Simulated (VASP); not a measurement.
# MoS2 (P6_3/mmc) in VASP: notebook, part 2 of 2

VASP 6.6.1.

### 3 Single point, r2SCAN+rVV10

This run uses another cell than the first one, of 18.07 Å³/atom.

File POSCAR:

```
MoS2
1.0
    3.1730199293      0.0000000000      0.0000000000
   -1.5865099647      2.7479158655      0.0000000000
    0.0000000000      0.0000000000     12.4358959592
Mo S
2 4
Direct
    0.3333333333      0.6666666667      0.2500000000
    0.6666666667      0.3333333333      0.7500000000
    0.6666666667      0.3333333333      0.3750995322
    0.6666666667      0.3333333333      0.1249004678
    0.3333333333      0.6666666667      0.8750995322
    0.3333333333      0.6666666667      0.6249004678
```

File INCAR.step1:

```
ALGO = Normal ; EDIFF = 1E-4
ENCUT = 520 ; GGA = PE
ISMEAR = -1 ; LASPH = True
LCHARG = False ; LREAL = False
LWAVE = True ; NBANDS = 35
NELM = 100 ; PREC = Accurate
SIGMA = 0.02
```

File INCAR.step2:

```
ALGO = Normal ; BPARAM = 11.95
CPARAM = 0.0093 ; EDIFF = 1E-6
ENCUT = 520 ; ISIF = 2
ISMEAR = -1 ; ISTART = 1
IVDW_NL = 2 ; LASPH = True
LCHARG = True ; LELF = True
LMIXTAU = True ; LREAL = False
LUSE_VDW = True ; LVHAR = True
LWAVE = False ; METAGGA = R2SCAN
NBANDS = 35 ; NELM = 100
PREC = Accurate ; SIGMA = 0.02
```

File KPOINTS:

```
k-points
0
Gamma
  12 12 2
```

Potentials or basis: VASP PAW PBE potentials, release 64 (Mo_sv, S).

Started as:

```console
$ cat potpaw_PBE.64/Mo_sv/POTCAR potpaw_PBE.64/S/POTCAR > POTCAR
$ cp INCAR.step1 INCAR
$ mpirun -np 1 vasp_std > vasp.out
$ cp INCAR.step2 INCAR
$ mpirun -np 1 vasp_std > vasp.out
```

OUTCAR:

```text
BPARAM = 11.95
   EDIFF = 1E-6
   ENCUT = 520
   ISIF = 2
   ISMEAR = -1
   ISTART = 1
   IVDW_NL = 2
   LASPH = True
   LREAL = False
   METAGGA = R2SCAN
   NELM = 100
   PREC = Accurate

 ion  position               nearest neighbor table
   1  0.333  0.667  0.250-   3 2.40   4 2.40   3 2.40   4 2.40   3 2.40   4 2.40
   2  0.667  0.333  0.750-   5 2.40   6 2.40   5 2.40   6 2.40   5 2.40   6 2.40
   3  0.667  0.333  0.375-   1 2.40   1 2.40   1 2.40
   4  0.667  0.333  0.125-   1 2.40   1 2.40   1 2.40
   5  0.333  0.667  0.875-   2 2.40   2 2.40   2 2.40
   6  0.333  0.667  0.625-   2 2.40   2 2.40   2 2.40

  LATTYP: Found a hexagonal cell.
 ALAT       =     3.1730199293
 C/A-ratio  =     3.9192618503

  Lattice vectors:

 A1 = (   3.1730199293,   0.0000000000,   0.0000000000)
 A2 = (  -1.5865099647,   2.7479158655,   0.0000000000)
 A3 = (   0.0000000000,   0.0000000000,  12.4358959592)

Analysis of symmetry for initial positions (statically):
=====================================================================
 Subroutine PRICEL returns:
 Original cell was already a primitive cell.

 Routine SETGRP: Setting up the symmetry group for a
 hexagonal supercell.

 Subroutine GETGRP returns: Found 24 space group operations
 (whereof 12 operations were pure point group operations)
 out of a pool of 24 trial point group operations.

The static configuration has the point symmetry D_3d.
 The point group associated with its full space group is D_6h.

Analysis of symmetry for dynamics (positions and initial velocities):
=====================================================================
 Subroutine PRICEL returns:
 Original cell was already a primitive cell.

 Routine SETGRP: Setting up the symmetry group for a
 hexagonal supercell.

[... 131 lines left out ...]
   IMIX   =      4    mixing-type and parameters
     AMIX     =   0.40;   BMIX     =  1.00
     AMIX_MAG =   1.60;   BMIX_MAG =  1.00
  volume/ion in A,a.u.               =      18.07       121.95
  Fermi-wavevector in a.u.,A,eV,Ry     =   1.281420  2.421533 22.341274  1.642037
  Thomas-Fermi vector in A             =   2.413791
   LORBIT       =      0    0 simple, 1 ext, 2 COOP (PROOUT), +10 PAW based schemes
   METAGGA = R2SCAN    functional components
   LHFCALC =     F    Hartree Fock is set to
   AEXX    =    0.0000 exact exchange contribution
   IVDW_NL    =     2    kernel type
   BPARAM     =11.9500
   IVDW    =     0    specifies the selected vdW correction
   LEPSILON=     F    determine dielectric tensor
   LRPA    =     F    only Hartree local field effects (RPA)
 non-spin polarized calculation
  energy-cutoff  :      520.00
  volume of cell :      108.43
 maximum number of plane-waves:      2944
 NGX is ok and might be reduce to    24

 number of electron      51.9999999 magnetization

 Free energy of the ion-electron system (eV)
  ---------------------------------------------------
  ext. energy  EPLUGINS =         0.00000000
  ---------------------------------------------------
  free energy    TOTEN  =       -89.10402226 eV

  energy without entropy =      -89.10402226  energy(sigma->0) =      -89.10402226

 E-fermi :   7.8108     XC(G=0): -11.4651

 val. band max:        7.2236111373   @ k =   0.0000   0.0000   0.0000
 cond. band min:       8.2576689606   @ k =   0.1667   0.1667   0.0000
 fundamental gap:      1.0340578233
 Fermi energy:         7.8108289130

 k-point     1 :       0.0000    0.0000    0.0000
  band No.  band energies     occupation
      1     -56.2581      2.00000
      2     -56.2581      2.00000
      3     -29.6801      2.00000
      4     -29.6800      2.00000
      5     -29.4569      2.00000
      6     -29.4569      2.00000
[... 901 lines left out ...]
     34      10.8845      0.00000
     35      14.4001      0.00000

 [... further k-points ...]

------------------------ aborting loop because EDIFF is reached ----------------------------------------

  FORCE on cell =-STRESS in cart. coord.  units (eV):
  Direction    XX          YY          ZZ          XY          YZ          ZX
  --------------------------------------------------------------------------------------
  -------------------------------------------------------------------------------------
  Total        0.1476929      0.1476929      0.0761743     -0.0000000      0.0000000      0.0000000
  in kB        2.1823120      2.1823120      1.1255520     -0.0000000      0.0000000      0.0000000
  external PRESSURE =       1.8300586 kB  Pullay stress =       0.0000000 kB

 VOLUME and BASIS-vectors are now :
 -----------------------------------------------------------------------------
  energy-cutoff  :      520.00
  volume of cell :      108.43
      direct lattice vectors                 reciprocal lattice vectors
     3.173019929  0.000000000  0.000000000     0.315157176  0.181956080  0.000000000
    -1.586509965  2.747915865  0.000000000     0.000000000  0.363912161  0.000000000
     0.000000000  0.000000000 12.435895959     0.000000000  0.000000000  0.080412381

 POSITION                                       TOTAL-FORCE (eV/Angst)
 -----------------------------------------------------------------------------------
     -0.00000      1.83194      3.10897        -0.000000     -0.000000      0.000000
      1.58651      0.91597      9.32692         0.000000      0.000000      0.000000
      1.58651      0.91597      4.66470         0.000000     -0.000000      0.016685
      1.58651      0.91597      1.55325         0.000000     -0.000000     -0.016685
     -0.00000      1.83194     10.88265        -0.000000      0.000000      0.016685
     -0.00000      1.83194      7.77120         0.000000      0.000000     -0.016685
 -----------------------------------------------------------------------------------
    total drift:                               -0.000000      0.000000     -0.000000

  FREE ENERGIE OF THE ION-ELECTRON SYSTEM (eV)
  ---------------------------------------------------
  free  energy   TOTEN  =       -89.1040222626 eV

  energy  without entropy=      -89.1040222626  energy(sigma->0) =      -89.10402226
```

OUTCAR.step1:

```text
EDIFF = 1E-4
   ENCUT = 520
   GGA = PE
   ISMEAR = -1
   LASPH = True
   LREAL = False
[... 1150 lines left out ...]
      1.58651      0.91597      1.55325        -0.000000      0.000000     -0.090937
     -0.00000      1.83194     10.88265        -0.000000     -0.000000      0.090937
     -0.00000      1.83194      7.77120         0.000000     -0.000000     -0.090937
 -----------------------------------------------------------------------------------
    total drift:                               -0.000000      0.000000     -0.000000

  FREE ENERGIE OF THE ION-ELECTRON SYSTEM (eV)
  ---------------------------------------------------
  free  energy   TOTEN  =       -43.6326098614 eV

  energy  without entropy=      -43.6326098614  energy(sigma->0) =      -43.63260986
```

OSZICAR.step1:

```text
N       E                     dE             d eps       ncg     rms          rms(c)
DAV:   1     0.444758682976E+03    0.44476E+03   -0.29240E+04  2940   0.141E+03
DAV:   2    -0.232232062609E+02   -0.46798E+03   -0.45189E+03  3229   0.368E+02
DAV:   3    -0.461091830713E+02   -0.22886E+02   -0.22481E+02  3218   0.746E+01
DAV:   4    -0.465806937436E+02   -0.47151E+00   -0.47007E+00  3164   0.109E+01
DAV:   5    -0.465900055503E+02   -0.93118E-02   -0.93103E-02  3162   0.152E+00    0.341E+01
DAV:   6    -0.444104881401E+02    0.21795E+01   -0.12553E+01  2888   0.226E+01    0.127E+01
DAV:   7    -0.439918892380E+02    0.41860E+00   -0.55650E+00  2826   0.146E+01    0.814E+00
DAV:   8    -0.436307210074E+02    0.36117E+00   -0.84671E-01  2850   0.621E+00    0.291E+00
DAV:   9    -0.436405664989E+02   -0.98455E-02   -0.10096E-01  3058   0.157E+00    0.128E+00
DAV:  10    -0.436327027755E+02    0.78637E-02   -0.33217E-02  2907   0.123E+00    0.412E-01
DAV:  11    -0.436328074432E+02   -0.10467E-03   -0.18819E-03  2930   0.233E-01    0.235E-01
DAV:  12    -0.436326097023E+02    0.19774E-03   -0.52481E-04  2658   0.134E-01    0.112E-01
DAV:  13    -0.436326098614E+02   -0.15907E-06   -0.15629E-04  1567   0.662E-02
   1 F= -.43632610E+02 E0= -.43632610E+02  d E =-.135923E-10
```

Run time: 4.5 min. Hardware: 1 thread of Intel Xeon 6975P-C (Granite Rapids), shared host; peak memory 0.5 GiB.

What came out:

| Quantity | Value |
| --- | --- |
| Free energy | -89.1040 eV |
| Pressure | 0.2 GPa |
| Largest force | 0.017 eV/Å |
| Band gap on the k mesh | 1.03 eV (least direct gap 1.75 eV) |

Forces on the atoms (eV/Å):
```
Mo   0.000  0.000  0.000
Mo   0.000  0.000  0.000
S    0.000  0.000  0.017
S    0.000  0.000 -0.017
S    0.000  0.000  0.017
S    0.000  0.000 -0.017
```

Levels at points of the mesh, in eV from the valence-band top:
```csv
k point,band 24,band 25,band 26,band 27,band 28,band 29
"(0.00, 0.00, 0.00)",-1.37,-1.13,0.00,2.25,2.25,2.27
"(0.50, 0.00, 0.00)",-1.71,-1.44,-1.33,1.70,1.74,2.12
"(0.00, 0.00, 0.50)",-2.33,-0.29,-0.29,2.25,2.25,2.25
"(0.50, 0.00, 0.50)",-1.80,-1.38,-1.38,1.72,1.72,2.25
```

Caveat: the PAW data sets were made with another functional, which shifts forces and pressure a little.

### 4 Single point, r2SCAN

This run uses another cell than the first one, of 18.07 Å³/atom.

POSCAR is that of step 3.

File INCAR.step1:

```
SYSTEM = MoS2
PREC = Accurate ; ENCUT = 520
ISMEAR = 0 ; SIGMA = 0.01
LREAL = .FALSE. ; LASPH = .TRUE.
NELM = 60 ; NBANDS = 35
GGA = PE ; ALGO = Normal
EDIFF = 1E-4 ; LWAVE = .TRUE.
LCHARG = .FALSE.
```

File INCAR.step2:

```
SYSTEM = MoS2
PREC = Accurate ; ENCUT = 520
EDIFF = 1E-6 ; ISMEAR = 0
SIGMA = 0.01 ; LREAL = .FALSE.
LASPH = .TRUE. ; NELM = 60
ALGO = Normal ; ISIF = 2
LWAVE = .FALSE. ; LCHARG = .FALSE.
METAGGA = R2SCAN ; LMIXTAU = .TRUE.
NBANDS = 35 ; ISTART = 1
```

File KPOINTS:

```
regular mesh
0
G
  12 12 2
  0 0 0
```

Started as:

```console
$ cat potpaw_PBE.64/Mo_sv/POTCAR potpaw_PBE.64/S/POTCAR > POTCAR
$ cp INCAR.step1 INCAR
$ mpirun -np 1 vasp_std > vasp.out
$ cp INCAR.step2 INCAR
$ mpirun -np 1 vasp_std > vasp.out
```

It took 3.2 min on 1 thread of Intel Xeon 6975P-C (Granite Rapids), shared host; peak memory 0.3 GiB.

Results (log left out):

```
Free energy            : -90.0614 eV
Pressure               : 1.2 GPa
Largest force          : 0.051 eV/Å
Band gap on the k mesh : 1.05 eV (least direct gap 1.75 eV)
```

Forces on the atoms (eV/Å):
```
Mo   0.000  0.000  0.000
Mo   0.000  0.000  0.000
S    0.000  0.000 -0.051
S    0.000  0.000  0.051
S    0.000  0.000 -0.051
S    0.000  0.000  0.051
```

Stress tensor (GPa, compression positive):
```
1.28 0.00 0.00
0.00 1.28 0.00
0.00 0.00 1.05
```

Levels at points of the mesh, in eV from the valence-band top:
| k point | band 23 | band 24 | band 25 | band 26 | band 27 | band 28 | band 29 | band 30 |
| --- | --- | --- | --- | --- | --- | --- | --- | --- |
| (0.00, 0.00, 0.00) | -2.31 | -1.37 | -1.11 | 0.00 | 2.25 | 2.25 | 2.27 | 2.27 |
| (0.50, 0.00, 0.00) | -1.88 | -1.71 | -1.43 | -1.32 | 1.70 | 1.75 | 2.13 | 2.37 |
| (0.00, 0.00, 0.50) | -2.33 | -2.33 | -0.29 | -0.29 | 2.26 | 2.26 | 2.26 | 2.26 |
| (0.50, 0.00, 0.50) | -1.79 | -1.79 | -1.37 | -1.37 | 1.72 | 1.72 | 2.26 | 2.26 |

Caveat: the PAW data sets were made with another functional, which shifts forces and pressure a little. A k mesh can miss the band edges.

### 5 Overview

```csv
level,cell,smearing,gap on the mesh (eV),pressure (GPa),largest force (eV/Å)
PBE+D3(BJ),"a = 3.149, b = 3.149, c = 12.089 Å, angles 90.0, 90.0, 120.0°, 6 atoms, atomic positions A",fermi-dirac 0.02 eV,0.80,-0.1,0.01
r2SCAN+rVV10,"a = 3.173, b = 3.173, c = 12.436 Å, angles 90.0, 90.0, 120.0°, 6 atoms, atomic positions B",fermi-dirac 0.02 eV,1.03,0.2,0.02
r2SCAN,"a = 3.173, b = 3.173, c = 12.436 Å, angles 90.0, 90.0, 120.0°, 6 atoms, atomic positions B",gaussian 0.01 eV,1.05,1.2,0.05
```

Alike in all rows: task single point; potentials or basis VASP PAW PBE potentials, release 64 (Mo_sv, S); no spin polarisation; k mesh 12 × 12 × 2; cutoff (eV) 520.

Caveats: the PAW data sets were made with another functional, which shifts forces and pressure a little (at least some runs).

Total energies depend on the potentials used, so only differences within one code and one set of settings carry meaning.
